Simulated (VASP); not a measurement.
Sb:

```
Sb
1.0
     2.15420    1.24373    3.75800
    -2.15420    1.24373    3.75800
     0.00000   -2.48746    3.75800
Sb
2
Direct
  0.23349 0.23349 0.23349
  0.76651 0.76651 0.76651
```

Base run:

| Quantity | Value |
| --- | --- |
| Program | VASP 6.6.1 |
| Functional | PBEsol |
| Potentials or basis | VASP PAW PBE potentials, release 64 (Sb) |
| Cutoff | 400 eV |
| k mesh | 9 × 9 × 9 |
| Occupations | fermi-dirac, width 0.05 eV |
| Spin | no spin polarisation |

Its results: pressure 0.2 GPa; largest force 0.177 eV/Å.

**Question.** The run is repeated on the same cell with these changes: k mesh from 9 × 9 × 9 to 3 × 3 × 3. What comes out?

**Answer.** Pressure 1.0 GPa; largest force 0.138 eV/Å.

Caveats: some runs use coarse meshes; the PAW data sets were made with another functional, which shifts forces and pressure a little.

Cost: of two timed runs behind this (inputs of 2 atoms), the shorter took 6.4 s of wall time and the longer 54 s, on one MPI rank of Intel Xeon (Emerald Rapids) or Intel Xeon 8481C. The hosts were shared with other jobs, which can slow a run.
